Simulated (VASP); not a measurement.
# BeTe (F-43m) in VASP: relaxation of cell and atoms with LDA

Aim: the relaxation of cell and atoms of BeTe with LDA.

Everything below comes from runs of VASP 6.6.1. Logs are shortened: lines on timing, memory, paths and dates and some standing lists are left out, and cuts for length are marked.

## Step 1: The cell of the first run

Symmetry: F-43m, No. 216, cubic system. Conventional cell: a = 5.620 Å, b = 5.620 Å, c = 5.620 Å, α = 90.00°, β = 90.00°, γ = 90.00°. Be (site symmetry -43m) has 4 Te at 2.43 Å within 3.2 Å. Within 3.2 Å of Te (site symmetry -43m) lie 4 Be at 2.43 Å.

## Step 2: Relaxation of cell and atoms, LDA

INCAR reads:

```
  PREC = Accurate
  ENCUT = 600
  EDIFF = 1E-7
  ISMEAR = 0
  SIGMA = 0.02
  LREAL = F
  LASPH = T
  NELM = 120
  ALGO = Normal
  ISIF = 3
  LWAVE = F
  LCHARG = F
  IBRION = 2
  NSW = 100
  EDIFFG = -0.002
  GGA_COMPAT = F
  NELMIN = 4
```

KPOINTS reads:

```
Automatic mesh
0
Gamma
  8 8 8
```

POSCAR reads:

```
BeTe
1.0
    0.0000000000      2.8100000000      2.8100000000
    2.8100000000      0.0000000000      2.8100000000
    2.8100000000      2.8100000000      0.0000000000
Be Te
1 1
Direct
    0.0000000000      0.0000000000      0.0000000000
    0.2500000000      0.2500000000      0.2500000000
```

Potentials or basis: VASP PAW LDA potentials, release 64 (Be, Te).

The run is started by

```bash
$ cat potpaw_LDA.64/Be/POTCAR potpaw_LDA.64/Te/POTCAR > POTCAR
$ mpirun -np 1 vasp_std > vasp.out
```

OUTCAR:

```text
PREC = Accurate
   ENCUT = 600
   EDIFF = 1E-7
   ISMEAR = 0
   LREAL = F
   LASPH = T
   NELM = 120
   ISIF = 3
   IBRION = 2
   NSW = 100
   EDIFFG = -0.002
   NELMIN = 4

 ion  position               nearest neighbor table
   1  0.000  0.000  0.000-   2 2.43   2 2.43   2 2.43   2 2.43
   2  0.250  0.250  0.250-   1 2.43   1 2.43   1 2.43   1 2.43

  LATTYP: Found a face centered cubic cell.
 ALAT       =     5.6200000000

  Lattice vectors:

 A1 = (   0.0000000000,   2.8100000000,   2.8100000000)
 A2 = (   2.8100000000,   0.0000000000,   2.8100000000)
 A3 = (   2.8100000000,   2.8100000000,   0.0000000000)

Analysis of symmetry for initial positions (statically):
=====================================================================
 Subroutine PRICEL returns:
 Original cell was already a primitive cell.

 Routine SETGRP: Setting up the symmetry group for a
 face centered cubic supercell.

 Subroutine GETGRP returns: Found 24 space group operations
 (whereof 24 operations were pure point group operations)
 out of a pool of 48 trial point group operations.

The static configuration has the point symmetry T_d .

Analysis of symmetry for dynamics (positions and initial velocities):
=====================================================================
 Subroutine PRICEL returns:
 Original cell was already a primitive cell.

 Routine SETGRP: Setting up the symmetry group for a
 face centered cubic supercell.

 Subroutine GETGRP returns: Found 24 space group operations
 (whereof 24 operations were pure point group operations)
 out of a pool of 48 trial point group operations.

The dynamic configuration has the point symmetry T_d .

 Subroutine INISYM returns: Found 24 space group operations
 (whereof 24 operations are pure point group operations),
 and found     1 'primitive' translations

----------------------------------------------------------------------------------------

                                     Primitive cell

  volume of cell :      44.3761

  direct lattice vectors                    reciprocal lattice vectors
     0.000000000  2.810000000  2.810000000    -0.177935943  0.177935943  0.177935943
     2.810000000  0.000000000  2.810000000     0.177935943 -0.177935943  0.177935943
     2.810000000  2.810000000  0.000000000     0.177935943  0.177935943 -0.177935943

  length of vectors
     3.973940110  3.973940110  3.973940110     0.308194094  0.308194094  0.308194094

  position of ions in fractional coordinates (direct lattice)
     0.000000000  0.000000000  0.000000000
     0.250000000  0.250000000  0.250000000

  ion indices of the primitive-cell ions
   primitive index   ion index
                 1           1
                 2           2

----------------------------------------------------------------------------------------

 KPOINTS: Automatic mesh

Automatic generation of k-mesh.
 Grid dimensions read from file:
 generate k-points for:    8    8    8

 Generating k-lattice:

  Cartesian coordinates                     Fractional coordinates (reciprocal lattice)
    -0.022241993  0.022241993  0.022241993     0.125000000  0.000000000  0.000000000
     0.022241993 -0.022241993  0.022241993     0.000000000  0.125000000  0.000000000
     0.022241993  0.022241993 -0.022241993     0.000000000  0.000000000  0.125000000

  Length of vectors
     0.038524262  0.038524262  0.038524262

  Shift w.r.t. Gamma in fractional coordinates (k-lattice)
     0.000000000  0.000000000  0.000000000

 Subroutine IBZKPT returns following result:
 ===========================================

 Found     29 irreducible k-points:

 Following reciprocal coordinates:
            Coordinates               Weight
  0.000000  0.000000  0.000000      1.000000
  0.125000  0.000000  0.000000      8.000000
  0.250000  0.000000  0.000000      8.000000
  0.375000  0.000000  0.000000      8.000000
  0.500000  0.000000  0.000000      4.000000
  0.125000  0.125000  0.000000      6.000000
[... 16 lines left out ...]
  0.500000  0.250000  0.125000     48.000000
 -0.375000  0.250000  0.125000     24.000000
 [... further k-points ...]
   k-points           NKPTS =     29   k-points in BZ     NKDIM =     29   number of bands    NBANDS=      8
   number of dos      NEDOS =    301   number of ions     NIONS =      2
   total plane-waves  NPLWV =  32768
   dimension x,y,z NGX =    32 NGY =   32 NGZ =   32
   dimension x,y,z NGXF=    64 NGYF=   64 NGZF=   64
   ions per type =               1   1
   NGX,Y,Z   is equivalent  to a cutoff of  13.39, 13.39, 13.39 a.u.
   NGXF,Y,Z  is equivalent  to a cutoff of  26.77, 26.77, 26.77 a.u.
 SYSTEM =  unknown system
   PREC   = accura    normal or accurate (medium, high low for compatibility)
   ISTART =      0    job   : 0-new  1-cont  2-samecut
   ICHARG =      2    charge: 1-file 2-atom 10-const
   ISPIN  =      1    spin polarized calculation?
   LNONCOLLINEAR =      F non collinear calculations
   LSORBIT =      F    spin-orbit coupling
   LASPH  =      T    aspherical Exc in radial PAW
   ENCUT  =  600.0 eV  44.10 Ry    6.64 a.u.   7.94  7.94  7.94*2*pi/ulx,y,z
   NELM   =    120;   NELMIN=  4; NELMDL= -5     # of ELM steps
   EDIFF  = 0.1E-06   stopping-criterion for ELM
   LREAL  =      F    real-space projection
   EDIFFG = -.2E-02   stopping-criterion for IOM
   NSW    =    100    number of steps for IOM
   IBRION =      2    ionic relax: 0-MD 1-quasi-New 2-CG
   NFREE  =      1    steps in history (QN), initial steepest desc. (CG)
   ISIF   =      3    stress and relaxation
   ISYM   =      2    0-nonsym 1-usesym 2-fastsym
   POTIM  = 0.5000    time-step for ionic-motion
   TEBEG  =    0.0;   TEEND  =   0.0 temperature during run
   PSTRESS=    0.0 pullay stress
   NELECT =       8.0000    total number of electrons
   NUPDOWN=      -1.0000    fix difference up-down
   EMIN   =  10.00;   EMAX   =-10.00  energy-range for DOS
   EFERMI =   0.00;   METHOD = LEGACY
   ISMEAR =     0;   SIGMA  =   0.02  broadening in eV -4-tet -1-fermi 0-gaus
   EFERMI_NEDOS =   21; number of points for ismear=-14 and -15
   IALGO  =     38    algorithm
   IMIX   =      4    mixing-type and parameters
     AMIX     =   0.40;   BMIX     =  1.00
     AMIX_MAG =   1.60;   BMIX_MAG =  1.00
  volume/ion in A,a.u.               =      22.19       149.73
  Fermi-wavevector in a.u.,A,eV,Ry     =   0.924816  1.747648 11.636845  0.855284
  Thomas-Fermi vector in A             =   2.050602
   LORBIT       =      0    0 simple, 1 ext, 2 COOP (PROOUT), +10 PAW based schemes
   GGA     = CA    functional components
   LHFCALC =     F    Hartree Fock is set to
   AEXX    =    0.0000 exact exchange contribution
   IVDW    =     0    specifies the selected vdW correction
   LEPSILON=     F    determine dielectric tensor
   LRPA    =     F    only Hartree local field effects (RPA)
 conjugate gradient relaxation of ions
 non-spin polarized calculation
 Gauss-broadening in eV      SIGMA  =   0.02
  energy-cutoff  :      600.00
  volume of cell :       44.38
 maximum number of plane-waves:      1494
   NGX = 15   NGY = 15   NGZ = 15

--------------------------------------- Ionic step        1  -------------------------------------------

 number of electron       8.0000000 magnetization

 Free energy of the ion-electron system (eV)
  ---------------------------------------------------
  ext. energy  EPLUGINS =         0.00000000
  ---------------------------------------------------
  free energy    TOTEN  =        -8.71872920 eV

  energy without entropy =       -8.71872920  energy(sigma->0) =       -8.71872920

------------------------ aborting loop because EDIFF is reached ----------------------------------------

  FORCE on cell =-STRESS in cart. coord.  units (eV):
  Direction    XX          YY          ZZ          XY          YZ          ZX
  --------------------------------------------------------------------------------------
  -------------------------------------------------------------------------------------
  Total       -0.5137911     -0.5137911     -0.5137911      0.0000000      0.0000000      0.0000000
  in kB      -18.5501817    -18.5501817    -18.5501817      0.0000000      0.0000000      0.0000000
  external PRESSURE =     -18.5501817 kB  Pullay stress =       0.0000000 kB

 VOLUME and BASIS-vectors are now :
 -----------------------------------------------------------------------------
  energy-cutoff  :      600.00
  volume of cell :       44.38
      direct lattice vectors                 reciprocal lattice vectors
     0.000000000  2.810000000  2.810000000    -0.177935943  0.177935943  0.177935943
     2.810000000  0.000000000  2.810000000     0.177935943 -0.177935943  0.177935943
     2.810000000  2.810000000  0.000000000     0.177935943  0.177935943 -0.177935943
[... 37 lines left out ...]
 POSITION                                       TOTAL-FORCE (eV/Angst)
 -----------------------------------------------------------------------------------
      5.55035      2.77517      2.77517         0.000000     -0.000000      0.000000
      1.38759      1.38759      1.38759        -0.000000      0.000000     -0.000000
 -----------------------------------------------------------------------------------
    total drift:                                0.000000      0.000000      0.000000

  FREE ENERGIE OF THE ION-ELECTRON SYSTEM (eV)
  ---------------------------------------------------
  free  energy   TOTEN  =        -8.7263893507 eV

  energy  without entropy=       -8.7263893507  energy(sigma->0) =       -8.72638935

--------------------------------------- Ionic step        3  -------------------------------------------

 number of electron       8.0000000 magnetization

 Free energy of the ion-electron system (eV)
  ---------------------------------------------------
  ext. energy  EPLUGINS =         0.00000000
  ---------------------------------------------------
  free energy    TOTEN  =        -8.72675213 eV

  energy without entropy =       -8.72675213  energy(sigma->0) =       -8.72675213

 E-fermi :   5.4903     XC(G=0):  -9.4150

 val. band max:        5.3698198076   @ k =   0.0000   0.0000   0.0000
 cond. band min:       7.1502141983   @ k =   0.5000   0.5000   0.0000
 fundamental gap:      1.7803943907
 Fermi energy:         5.4902757990

 k-point     1 :       0.0000    0.0000    0.0000
  band No.  band energies     occupation
      1      -7.1989      2.00000
      2       5.3698      2.00000
      3       5.3698      2.00000
      4       5.3698      2.00000
      5       8.9229      0.00000
      6       8.9229      0.00000
      7       8.9229      0.00000
      8       9.3697      0.00000

 k-point     2 :       0.1250    0.0000    0.0000
  band No.  band energies     occupation
      1      -7.0441      2.00000
      2       4.0027      2.00000
      3       5.1181      2.00000
      4       5.1181      2.00000
      5       8.9188      0.00000
      6       9.2831      0.00000
      7       9.2831      0.00000
      8      10.6360      0.00000
[... 221 lines left out ...]
 k-point    23 :       0.5000    0.2500    0.1250
  band No.  band energies     occupation
      1      -5.7682      2.00000
      2       0.5691      2.00000
      3       2.4501      2.00000
      4       3.5899      2.00000
      5       9.3476      0.00000
      6      10.0564      0.00000
      7      11.2940      0.00000
      8      12.3306      0.00000

 k-point    24 :      -0.3750    0.2500    0.1250
  band No.  band energies     occupation
      1      -5.5175      2.00000
      2       0.0436      2.00000
      3       2.3444      2.00000
      4       3.3520      2.00000
      5       9.4917      0.00000
      6       9.7670      0.00000
      7      12.1040      0.00000
      8      13.1619      0.00000

 [... further k-points ...]

------------------------ aborting loop because EDIFF is reached ----------------------------------------

  FORCE on cell =-STRESS in cart. coord.  units (eV):
  Direction    XX          YY          ZZ          XY          YZ          ZX
  --------------------------------------------------------------------------------------
  -------------------------------------------------------------------------------------
  Total        0.0020336      0.0020336      0.0020336      0.0000000     -0.0000000      0.0000000
  in kB        0.0757334      0.0757334      0.0757334      0.0000000     -0.0000000      0.0000000
  external PRESSURE =       0.0757334 kB  Pullay stress =       0.0000000 kB

 VOLUME and BASIS-vectors are now :
 -----------------------------------------------------------------------------
  energy-cutoff  :      600.00
  volume of cell :       43.02
      direct lattice vectors                 reciprocal lattice vectors
    -0.000000000  2.781136601  2.781136601    -0.179782611  0.179782611  0.179782611
     2.781136601  0.000000000  2.781136601     0.179782611 -0.179782611  0.179782611
     2.781136601  2.781136601  0.000000000     0.179782611  0.179782611 -0.179782611

 POSITION                                       TOTAL-FORCE (eV/Angst)
 -----------------------------------------------------------------------------------
     -0.00000      0.00000      0.00000        -0.000000     -0.000000     -0.000000
      1.39057      1.39057      1.39057         0.000000      0.000000      0.000000
 -----------------------------------------------------------------------------------
    total drift:                                0.000000      0.000000      0.000000

  FREE ENERGIE OF THE ION-ELECTRON SYSTEM (eV)
  ---------------------------------------------------
  free  energy   TOTEN  =        -8.7267521278 eV

  energy  without entropy=       -8.7267521278  energy(sigma->0) =       -8.72675213

 reached required accuracy - stopping structural energy minimisation
```

It took 35 s on 1 thread of Intel Xeon 8259CL, shared host; peak memory 0.16 GiB.

Results:

```
Free energy                           : -8.7268 eV
Relaxed volume                        : 21.51 Å³/atom
Relaxed cell                          : a = 3.933 Å, b = 3.933 Å, c = 3.933 Å, α = 60.00°, β = 60.00°, γ = 60.00°
Space group after relaxing (to 0.1 Å) : F-43m (No. 216)
Energy gained by relaxing             : 4.0 meV/atom
Ionic steps                           : 3
Pressure after relaxing               : 0.0 GPa
Band gap on the k mesh                : 1.78 eV (least direct gap 3.55 eV)
```

The path:
```
step  energy change (eV)  largest force (eV/Å)  pressure (GPa)  volume (Å³)
   1              0.0000                0.0000           -1.86        44.38
   2             -0.0077                0.0000            0.42        42.75
   3             -0.0080                0.0000            0.01        43.02
```

Final structure:
```yaml
crystal:
  lattice:
    - [0.00000, 2.78114, 2.78114]
    - [2.78114, 0.00000, 2.78114]
    - [2.78114, 2.78114, 0.00000]
  atoms:
    - { symbol: Be, position: [0.00000, 0.00000, 0.00000] }
    - { symbol: Te, position: [0.25000, 0.25000, 0.25000] }
```

Caveat: spin-orbit coupling is left out, which moves the levels of the heavy elements. A k mesh can miss the band edges.
